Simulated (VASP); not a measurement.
# C (R-3m) in VASP: notebook, part 2 of 2

VASP 6.6.1.

### Step 3. Relaxation of the atoms, PBE (strained cell)

Input file INCAR:

```
SYSTEM = C
ALGO     = Normal         ! electronic algorithm
EDIFF    = 1E-7           ! SCF threshold, eV
EDIFFG   = -0.002         ! ionic threshold
ENCUT    = 520            ! plane-wave cutoff, eV
GGA      = PE             ! functional
GGA_COMPAT= .FALSE.      
IBRION   = 2              ! ionic algorithm
ISIF     = 2              ! what is computed and relaxed
ISMEAR   = 0              ! smearing method
LASPH    = .TRUE.         ! aspherical terms in the spheres
LCHARG   = .FALSE.        ! write CHGCAR
LREAL    = .FALSE.        ! projectors in reciprocal space
LWAVE    = .FALSE.        ! write WAVECAR
NELM     = 120            ! most SCF steps
NELMIN   = 4            
NSW      = 60             ! ionic steps
PREC     = Accurate       ! precision mode
SIGMA    = 0.02           ! smearing width, eV
```

Input file KPOINTS:

```
k-points
0
G
  9 9 9
  0 0 0
```

Input file POSCAR:

```
C
1.0
    0.0242524105      1.8093928515      1.8093928515
    1.8093928515      0.0242524105      1.8093928515
    1.8093928515      1.8093928515      0.0242524105
C
2
Direct
    0.0000076951      0.0000076951      0.0000076951
    0.2499923049      0.2499923049      0.2499923049
```

Potentials or basis: VASP PAW PBE potentials, release 64 (C).

The run is started by

```
$ cat potpaw_PBE.64/C/POTCAR > POTCAR
$ mpirun -np 1 vasp_std > vasp.out
```

Wall time 20 s (1 thread of Intel Xeon 8481C, shared host); peak memory 0.12 GiB.

It converged, with:

```yaml
Free_energy: -18.1707 eV
Energy_gained_by_relaxing: 0.0 meV/atom
Ionic_steps: 3
Pressure_after_relaxing: -7.2 GPa
Band_gap_on_the_k_mesh: 4.08 eV (least direct gap 5.10 eV)
```

Stress tensor (GPa, compression positive):
```
-7.17 -7.14 -7.14
-7.14 -7.17 -7.14
-7.14 -7.14 -7.17
```

Final structure:
```
C
1.0
     0.02425    1.80939    1.80939
     1.80939    0.02425    1.80939
     1.80939    1.80939    0.02425
C
2
Direct
  0.00005 0.00005 0.00005
  0.24995 0.24995 0.24995
```

Levels at points of the mesh, in eV from the valence-band top:
```
           k point  band 1  band 2  band 3  band 4  band 5  band 6  band 7  band 8
(0.00, 0.00, 0.00)  -21.18   -0.03    0.00    0.00    5.10    5.71    5.71   12.83
```

Caveat: the cell differs from its parent crystal (strained cell). A k mesh can miss the band edges.

### Step 4. Relaxation of the atoms, PBE (strained cell)

Input file INCAR:

```
SYSTEM = C
ALGO = Normal ; EDIFF = 1E-7
EDIFFG = -0.002 ; ENCUT = 520
GGA = PE ; GGA_COMPAT = .False.
IBRION = 2 ; ISIF = 2
ISMEAR = 0 ; LASPH = .True.
LCHARG = .False. ; LREAL = .False.
LWAVE = .False. ; NELM = 120
NELMIN = 4 ; NSW = 60
PREC = Accurate ; SIGMA = 0.02
```

Input file KPOINTS:

```
k-points
0
Gamma
  9 9 9
  0 0 0
```

Input file POSCAR:

```
C
1.0
   -0.0059526767      1.8244953951      1.8244953951
    1.8244953951     -0.0059526767      1.8244953951
    1.8244953951      1.8244953951     -0.0059526767
C
2
Direct
    0.0000638246      0.0000638246      0.0000638246
    0.2499361754      0.2499361754      0.2499361754
```

Potentials or basis: VASP PAW PBE potentials, release 64 (C).

The run is started by

```
$ cat potpaw_PBE.64/C/POTCAR > POTCAR
$ mpirun -np 1 vasp_std > vasp.out
```

OUTCAR:

```text
SYSTEM = C
   EDIFF = 1E-7
   EDIFFG = -0.002
   ENCUT = 520
   GGA = PE
   IBRION = 2
   ISIF = 2
   ISMEAR = 0
   LASPH = .True.
   LREAL = .False.
   NELM = 120
   NELMIN = 4
   NSW = 60
   PREC = Accurate

 ion  position               nearest neighbor table
   1  0.000  0.000  0.000-   2 1.58   2 1.58   2 1.58   2 1.58
   2  0.250  0.250  0.250-   1 1.58   1 1.58   1 1.58   1 1.58

  LATTYP: Found a trigonal (rhomboedric) cell.
 ALAT       =     2.5802329988
 COS(alpha) =     0.4967347134

  Lattice vectors:

 A1 = (  -0.0059526767,   1.8244953951,   1.8244953951)
 A2 = (   1.8244953951,  -0.0059526767,   1.8244953951)
 A3 = (   1.8244953951,   1.8244953951,  -0.0059526767)

Analysis of symmetry for initial positions (statically):
=====================================================================
 Subroutine PRICEL returns:
 Original cell was already a primitive cell.

 Routine SETGRP: Setting up the symmetry group for a
 trigonal (rhombohedral) supercell.

 Subroutine GETGRP returns: Found 12 space group operations
 (whereof  6 operations were pure point group operations)
 out of a pool of 12 trial point group operations.

The static configuration has the point symmetry C_3v.
 The point group associated with its full space group is D_3d.
[... 172 lines left out ...]
  in kB     -259.0167572   -259.0167572   -259.0167572     15.4697492     15.4697492     15.4697492
  external PRESSURE =    -259.0167572 kB  Pullay stress =       0.0000000 kB
[... 59 lines left out ...]
--------------------------------------- Ionic step        3  -------------------------------------------

 number of electron       8.0000002 magnetization

 Free energy of the ion-electron system (eV)
  ---------------------------------------------------
  ext. energy  EPLUGINS =         0.00000000
  ---------------------------------------------------
  free energy    TOTEN  =       -18.11796074 eV

  energy without entropy =      -18.11796074  energy(sigma->0) =      -18.11796074

 E-fermi :   8.8041     XC(G=0): -12.8859

 val. band max:        8.6995760865   @ k =   0.0000   0.0000   0.0000
 cond. band min:      12.6872225796   @ k =   0.3333   0.3333  -0.0000
 fundamental gap:      3.9876464931
 Fermi energy:         8.8040946695

 k-point     1 :       0.0000    0.0000    0.0000
  band No.  band energies     occupation
      1     -11.8190      2.00000
      2       8.6960      2.00000
      3       8.6996      2.00000
      4       8.6996      2.00000
      5      14.0407      0.00000
      6      14.0407      0.00000
      7      14.1789      0.00000
      8      20.3947      0.00000
[... 243 lines left out ...]
 k-point    24 :       0.4444    0.4444    0.0000
  band No.  band energies     occupation
      1      -5.1887      2.00000
      2      -1.8404      2.00000
      3       2.9062      2.00000
      4       2.9663      2.00000
      5      12.8817      0.00000
      6      13.9762      0.00000
      7      24.0843      0.00000
      8      24.0876      0.00000

 [... further k-points ...]

------------------------ aborting loop because EDIFF is reached ----------------------------------------

  FORCE on cell =-STRESS in cart. coord.  units (eV):
  Direction    XX          YY          ZZ          XY          YZ          ZX
  --------------------------------------------------------------------------------------
  -------------------------------------------------------------------------------------
  Total       -1.9735409     -1.9735409     -1.9735409      0.1179688      0.1179688      0.1179688
  in kB     -259.0467713   -259.0467713   -259.0467713     15.4845716     15.4845716     15.4845716
  external PRESSURE =    -259.0467713 kB  Pullay stress =       0.0000000 kB
[... 17 lines left out ...]
  FREE ENERGIE OF THE ION-ELECTRON SYSTEM (eV)
  ---------------------------------------------------
  free  energy   TOTEN  =       -18.1179607401 eV

  energy  without entropy=      -18.1179607401  energy(sigma->0) =      -18.11796074

 reached required accuracy - stopping structural energy minimisation
```

Wall time 19 s (1 thread of Intel Xeon 8481C, shared host); peak memory 0.11 GiB.

Results:

```yaml
Free_energy: -18.1180 eV
Energy_gained_by_relaxing: 0.0 meV/atom
Ionic_steps: 3
Pressure_after_relaxing: -25.9 GPa
Band_gap_on_the_k_mesh: 3.99 eV (least direct gap 5.34 eV)
```

Final structure:
```
C
1.0
    -0.00595    1.82450    1.82450
     1.82450   -0.00595    1.82450
     1.82450    1.82450   -0.00595
C
2
Direct
  0.00000 0.00000 0.00000
  0.25000 0.25000 0.25000
```

Levels at points of the mesh, in eV from the valence-band top:
```tsv
k point	band 1	band 2	band 3	band 4	band 5	band 6	band 7	band 8
(0.00, 0.00, 0.00)	-20.52	0.00	0.00	0.00	5.34	5.34	5.48	11.70
```

Caveat: the cell differs from its parent crystal (strained cell). A k mesh can miss the band edges.

### Step 5. Overview

```csv
task,cell,cutoff (eV),gap on the mesh (eV),pressure (GPa)
single point,"a = 2.558 Å, angles 59.1°, 2 atoms",600,4.08,-7.3
relaxation of the atoms,"atoms relaxed from a = 2.559 Å, angles 59.1°, 2 atoms",520,4.08,-7.2
relaxation of the atoms,"atoms relaxed from a = 2.580 Å, angles 60.2°, 2 atoms",520,3.99,-25.9
```

Alike in all rows: level PBE; potentials or basis VASP PAW PBE potentials, release 64 (C); no spin polarisation; k mesh 9 × 9 × 9; smearing gaussian 0.02 eV.

Caveats: the cell stands under tension (at least some runs).

Absolute energies hang on the potentials; compare differences alone.
